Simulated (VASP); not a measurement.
Input of a VASP 6.6.1 run:

INCAR

```
SYSTEM = CoPtO2
PREC     = Accurate       ! precision mode
ENCUT    = 520            ! plane-wave cutoff, eV
EDIFF    = 1E-7           ! SCF threshold, eV
ISMEAR   = 0              ! smearing method
SIGMA    = 0.15           ! smearing width, eV
LREAL    = .False.        ! projectors in reciprocal space
LASPH    = .True.         ! aspherical terms in the spheres
NELM     = 80             ! most SCF steps
ALGO     = Normal         ! electronic algorithm
ISIF     = 2              ! what is computed and relaxed
LWAVE    = .False.        ! write WAVECAR
LCHARG   = .True.         ! write CHGCAR
GGA      = PE             ! functional
LELF     = .True.         ! ELF
LVHAR    = .True.       
NBANDS   = 24             ! bands
```

File KPOINTS:

```
Automatic mesh
0
Gamma
  18 18 18
  0 0 0
```

File POSCAR:

```
CoPtO2
1.0
    1.3845731292      0.7993836689      5.8716683907
   -1.3845731292      0.7993836689      5.8716683907
    0.0000000000     -1.5987673378      5.8716683907
Co Pt O
1 1 2
Direct
    0.5000000000      0.5000000000      0.5000000000
    0.0000000000      0.0000000000      0.0000000000
    0.8876528272      0.8876528272      0.8876528272
    0.1123471728      0.1123471728      0.1123471728
```

Potentials or basis: VASP PAW PBE potentials, release 64 (Co, Pt, O).

Run with:

```bash
$ cat potpaw_PBE.64/Co/POTCAR potpaw_PBE.64/Pt/POTCAR potpaw_PBE.64/O/POTCAR > POTCAR
$ mpirun -np 1 vasp_std > vasp.out
```

**Question.** Predict the largest force.

**Answer.** 0.393 eV/Å.

**Question.** Predict the pressure.

**Answer.** 21.4 GPa.

**Question.** What does it give for the band gap on the k mesh?

**Answer.** Zero (an odd number of electrons rules out a gap without spin polarisation).

Forces on the atoms (eV/Å):
```
Co   0.000  0.000  0.000
Pt   0.000  0.000  0.000
O    0.000  0.000  0.393
O    0.000  0.000 -0.393
```

Caveat: the cell differs from its parent crystal (strain -0.030 along x and y, -0.015 along z); the cell stands under pressure; spin-orbit coupling is left out, which moves the levels of the heavy elements; an odd number of electrons without spin polarisation forces a metal; a magnetic or distorted state may lie lower; the run has no spin polarisation; semilocal functionals often make such compounds metallic where correlation or magnetic order opens a gap, which also shifts bond lengths. Spin polarisation is off, so any magnetic state and its effect on volume and gap are missing.

Timing: the PBE single point behind this (4 atoms in its input) took 20 min on one MPI rank of Intel Xeon 6975P-C (Granite Rapids). The host was shared, so the time is rough.
